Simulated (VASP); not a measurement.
# Mn (P6_3/mmc) in VASP: a series of runs, part 3 of 3

VASP 6.6.1. Earlier steps stand in the parts before.

**4. Single point, PBEsol (strain -0.015 along x and y, +0.030 along z)**

Contents of INCAR:

```
  PREC = Accurate
  ENCUT = 520
  EDIFF = 1E-6
  ISMEAR = 0
  SIGMA = 0.15
  LREAL = False
  LASPH = True
  NELM = 100
  ALGO = Fast
  ISIF = 2
  LWAVE = False
  LCHARG = False
  GGA = PS
  NBANDS = 20
```

Contents of KPOINTS:

```
regular mesh
0
Gamma
  21 21 12
```

Contents of POSCAR:

```
Mn
1.0
    2.4463910840      0.0000000000      0.0000000000
   -1.2231955420      2.1186368263      0.0000000000
    0.0000000000      0.0000000000      4.1469808500
Mn
2
Direct
    0.6666666667      0.3333333333      0.7500000000
    0.3333333333      0.6666666667      0.2500000000
```

Potentials or basis: VASP PAW PBE potentials, release 64 (Mn_pv).

The run is started by

```
$ cat potpaw_PBE.64/Mn_pv/POTCAR > POTCAR
$ mpirun -np 1 vasp_std > vasp.out
```

OUTCAR:

```text
PREC = Accurate
   ENCUT = 520
   EDIFF = 1E-6
   ISMEAR = 0
   LREAL = False
   LASPH = True
   NELM = 100
   ISIF = 2
   GGA = PS

 ion  position               nearest neighbor table
   1  0.667  0.333  0.750-   2 2.51   2 2.51   2 2.51   2 2.51   2 2.51   2 2.51
   2  0.333  0.667  0.250-   1 2.51   1 2.51   1 2.51   1 2.51   1 2.51   1 2.51

  LATTYP: Found a hexagonal cell.
 ALAT       =     2.4463910840
 C/A-ratio  =     1.6951422351

  Lattice vectors:

 A1 = (   2.4463910840,   0.0000000000,   0.0000000000)
 A2 = (  -1.2231955420,   2.1186368263,   0.0000000000)
 A3 = (   0.0000000000,   0.0000000000,   4.1469808500)

Analysis of symmetry for initial positions (statically):
=====================================================================
 Subroutine PRICEL returns:
 Original cell was already a primitive cell.

 Routine SETGRP: Setting up the symmetry group for a
 hexagonal supercell.

 Subroutine GETGRP returns: Found 24 space group operations
 (whereof 12 operations were pure point group operations)
 out of a pool of 24 trial point group operations.

The static configuration has the point symmetry D_3d.
 The point group associated with its full space group is D_6h.

Analysis of symmetry for dynamics (positions and initial velocities):
=====================================================================
 Subroutine PRICEL returns:
 Original cell was already a primitive cell.

 Routine SETGRP: Setting up the symmetry group for a
 hexagonal supercell.

 Subroutine GETGRP returns: Found 24 space group operations
 (whereof 12 operations were pure point group operations)
 out of a pool of 24 trial point group operations.

The dynamic configuration has the point symmetry D_3d.
 The point group associated with its full space group is D_6h.

 Subroutine INISYM returns: Found 24 space group operations
 (whereof 12 operations are pure point group operations),
 and found     1 'primitive' translations

----------------------------------------------------------------------------------------

                                     Primitive cell

  volume of cell :      21.4939

  direct lattice vectors                    reciprocal lattice vectors
     2.446391084  0.000000000  0.000000000     0.408765388  0.236000807  0.000000000
    -1.223195542  2.118636826  0.000000000     0.000000000  0.472001613  0.000000000
     0.000000000  0.000000000  4.146980850     0.000000000  0.000000000  0.241139286

  length of vectors
     2.446391084  2.446391084  4.146980850     0.472001613  0.472001613  0.241139286

  position of ions in fractional coordinates (direct lattice)
     0.666666667  0.333333333  0.750000000
     0.333333333  0.666666667  0.250000000

  ion indices of the primitive-cell ions
   primitive index   ion index
                 1           1
                 2           2

----------------------------------------------------------------------------------------

 KPOINTS: regular mesh

Automatic generation of k-mesh.
 Grid dimensions read from file:
 generate k-points for:   21   21   12

 Generating k-lattice:

  Cartesian coordinates                     Fractional coordinates (reciprocal lattice)
     0.019465018  0.011238134  0.000000000     0.047619048  0.000000000  0.000000000
     0.000000000  0.022476267  0.000000000     0.000000000  0.047619048  0.000000000
     0.000000000  0.000000000  0.020094940     0.000000000  0.000000000  0.083333333

  Length of vectors
     0.022476267  0.022476267  0.020094940

  Shift w.r.t. Gamma in fractional coordinates (k-lattice)
     0.000000000  0.000000000  0.000000000

 Subroutine IBZKPT returns following result:
 ===========================================

 Found    336 irreducible k-points:

 Following reciprocal coordinates:
            Coordinates               Weight
  0.000000  0.000000  0.000000      1.000000
  0.047619  0.000000  0.000000      6.000000
  0.095238  0.000000  0.000000      6.000000
  0.142857  0.000000  0.000000      6.000000
  0.190476  0.000000  0.000000      6.000000
  0.238095  0.000000  0.000000      6.000000
[... 16 lines left out ...]
  0.142857  0.095238  0.000000     12.000000
  0.190476  0.095238  0.000000     12.000000
 [... further k-points ...]
   k-points           NKPTS =    336   k-points in BZ     NKDIM =    336   number of bands    NBANDS=     20
   number of dos      NEDOS =    301   number of ions     NIONS =      2
   total plane-waves  NPLWV =  10368
   dimension x,y,z NGX =    18 NGY =   18 NGZ =   32
   dimension x,y,z NGXF=    36 NGYF=   36 NGZF=   64
   ions per type =               2
   NGX,Y,Z   is equivalent  to a cutoff of  12.23, 12.23, 12.83 a.u.
   NGXF,Y,Z  is equivalent  to a cutoff of  24.46, 24.46, 25.66 a.u.
 SYSTEM =  unknown system
   PREC   = accura    normal or accurate (medium, high low for compatibility)
   ISTART =      0    job   : 0-new  1-cont  2-samecut
   ICHARG =      2    charge: 1-file 2-atom 10-const
   ISPIN  =      1    spin polarized calculation?
   LNONCOLLINEAR =      F non collinear calculations
   LSORBIT =      F    spin-orbit coupling
   LASPH  =      T    aspherical Exc in radial PAW
   ENCUT  =  520.0 eV  38.22 Ry    6.18 a.u.   4.55  4.55  7.71*2*pi/ulx,y,z
   NELM   =    100;   NELMIN=  2; NELMDL= -5     # of ELM steps
   EDIFF  = 0.1E-05   stopping-criterion for ELM
   LREAL  =      F    real-space projection
   EDIFFG = 0.1E-04   stopping-criterion for IOM
   NSW    =      0    number of steps for IOM
   IBRION =     -1    ionic relax: 0-MD 1-quasi-New 2-CG
   NFREE  =      0    steps in history (QN), initial steepest desc. (CG)
   ISIF   =      2    stress and relaxation
   ISYM   =      2    0-nonsym 1-usesym 2-fastsym
   POTIM  = 0.5000    time-step for ionic-motion
   TEBEG  =    0.0;   TEEND  =   0.0 temperature during run
   PSTRESS=    0.0 pullay stress
   NELECT =      26.0000    total number of electrons
   NUPDOWN=      -1.0000    fix difference up-down
   EMIN   =  10.00;   EMAX   =-10.00  energy-range for DOS
   EFERMI =   0.00;   METHOD = LEGACY
   ISMEAR =     0;   SIGMA  =   0.15  broadening in eV -4-tet -1-fermi 0-gaus
   EFERMI_NEDOS =   21; number of points for ismear=-14 and -15
   IALGO  =     68    algorithm
   IMIX   =      4    mixing-type and parameters
     AMIX     =   0.40;   BMIX     =  1.00
     AMIX_MAG =   1.60;   BMIX_MAG =  1.00
  volume/ion in A,a.u.               =      10.75        72.52
  Fermi-wavevector in a.u.,A,eV,Ry     =   1.744327  3.296299 41.398110  3.042675
  Thomas-Fermi vector in A             =   2.816228
   LORBIT       =      0    0 simple, 1 ext, 2 COOP (PROOUT), +10 PAW based schemes
   GGA     = PS    functional components
   LHFCALC =     F    Hartree Fock is set to
   AEXX    =    0.0000 exact exchange contribution
   IVDW    =     0    specifies the selected vdW correction
   LEPSILON=     F    determine dielectric tensor
   LRPA    =     F    only Hartree local field effects (RPA)
 non-spin polarized calculation
 RMM-DIIS sequential band-by-band and
 Gauss-broadening in eV      SIGMA  =   0.15
  energy-cutoff  :      520.00
  volume of cell :       21.49
 maximum number of plane-waves:       598
   NGX =  9   NGY =  9   NGZ = 15

 number of electron      26.0000010 magnetization

 Free energy of the ion-electron system (eV)
  ---------------------------------------------------
  ext. energy  EPLUGINS =         0.00000000
  ---------------------------------------------------
  free energy    TOTEN  =       -19.36339482 eV

  energy without entropy =      -19.33274923  energy(sigma->0) =      -19.34807202

 E-fermi :  10.2388     XC(G=0): -14.1871

 val. band max:       10.2381711036   @ k =   0.3333   0.1905   0.4167
 cond. band min:      10.2415197220   @ k =   0.3810   0.0952   0.2500
 fundamental gap:      0.0033486184
 Fermi energy:        10.2387856287

 k-point     1 :       0.0000    0.0000    0.0000
  band No.  band energies     occupation
      1     -37.9157      2.00000
      2     -37.2140      2.00000
      3     -37.2053      2.00000
      4     -37.2053      2.00000
      5     -37.1238      2.00000
      6     -37.1238      2.00000
[... 12 lines left out ...]
     19      18.8410      0.00000
     20      31.5034      0.00000
[... 507 lines left out ...]
 k-point    24 :       0.1905    0.0952    0.0000
  band No.  band energies     occupation
      1     -37.7743      2.00000
      2     -37.5187      2.00000
      3     -37.4665      2.00000
      4     -37.2980      2.00000
      5     -37.2576      2.00000
      6     -37.2037      2.00000
[... 12 lines left out ...]
     19      19.0129      0.00000
     20      25.7949      0.00000

 [... further k-points ...]

------------------------ aborting loop because EDIFF is reached ----------------------------------------

  FORCE on cell =-STRESS in cart. coord.  units (eV):
  Direction    XX          YY          ZZ          XY          YZ          ZX
  --------------------------------------------------------------------------------------
  -------------------------------------------------------------------------------------
  Total       -0.7203123     -0.7203123     -2.9766917     -0.0000000      0.0000000      0.0000000
  in kB      -53.6929130    -53.6929130   -221.8860542     -0.0000000      0.0000000      0.0000000
  external PRESSURE =    -109.7572934 kB  Pullay stress =       0.0000000 kB

 VOLUME and BASIS-vectors are now :
 -----------------------------------------------------------------------------
  energy-cutoff  :      520.00
  volume of cell :       21.49
      direct lattice vectors                 reciprocal lattice vectors
     2.446391084  0.000000000  0.000000000     0.408765388  0.236000807  0.000000000
    -1.223195542  2.118636826  0.000000000     0.000000000  0.472001613  0.000000000
     0.000000000  0.000000000  4.146980850     0.000000000  0.000000000  0.241139286

 POSITION                                       TOTAL-FORCE (eV/Angst)
 -----------------------------------------------------------------------------------
      1.22320      0.70621      3.11024         0.000000     -0.000000      0.000000
     -0.00000      1.41242      1.03675        -0.000000      0.000000      0.000000
 -----------------------------------------------------------------------------------
    total drift:                               -0.000000      0.000000     -0.000000

  FREE ENERGIE OF THE ION-ELECTRON SYSTEM (eV)
  ---------------------------------------------------
  free  energy   TOTEN  =       -19.3633948195 eV

  energy  without entropy=      -19.3327492278  energy(sigma->0) =      -19.34807202
```

Run time: 2.8 min. Hardware: 1 thread of Intel Xeon Platinum 8375C at 2.90GHz (Ice Lake), shared host; peak memory 0.22 GiB.

What came out:

```
Free energy            : -19.3634 eV
Pressure               : -11.0 GPa
Band gap on the k mesh : zero (band 13 reaches 11.19 eV, above the bottom of band 14 at 9.27 eV)
```

Levels at points of the mesh, in eV from the Fermi level:
| k point | band 11 | band 12 | band 13 | band 14 | band 15 | band 16 |
| --- | --- | --- | --- | --- | --- | --- |
| (0.00, 0.00, 0.00) | -0.94 | -0.55 | -0.55 | 0.13 | 0.22 | 0.22 |
| (0.00, 0.00, 0.50) | -0.97 | -0.97 | -0.97 | -0.97 | 1.14 | 1.14 |

Caveat: the cell differs from its parent crystal (strain -0.015 along x and y, +0.030 along z); the PAW data sets were made with another functional, which shifts forces and pressure a little; the run has no spin polarisation.

**5. The runs side by side**

```tsv
cell	further INCAR settings	gap on the mesh (eV)	pressure (GPa)
a = 2.446, b = 2.446, c = 4.026 Å, angles 90.0, 90.0, 120.0°, 2 atoms	ALGO = Fast; EDIFF = 1e-06; NBANDS = 20	none	-3.1
a = 2.484, b = 2.484, c = 3.966 Å, angles 90.0, 90.0, 120.0°, 2 atoms	ALGO = Fast; EDIFF = 1e-07; NBANDS = 20	none	-7.6
a = 2.446, b = 2.446, c = 4.147 Å, angles 90.0, 90.0, 120.0°, 2 atoms	ALGO = Fast; EDIFF = 1e-06; NBANDS = 20	none	-11.0
```

Alike in all rows: task single point; level PBEsol; potentials or basis VASP PAW PBE potentials, release 64 (Mn_pv); no spin polarisation; k mesh 21 × 21 × 12; cutoff (eV) 520; smearing gaussian 0.15 eV.

Caveats: the PAW data sets were made with another functional, which shifts forces and pressure a little; the run has no spin polarisation.

Total energies depend on the potentials used, so only differences within one code and one set of settings carry meaning.
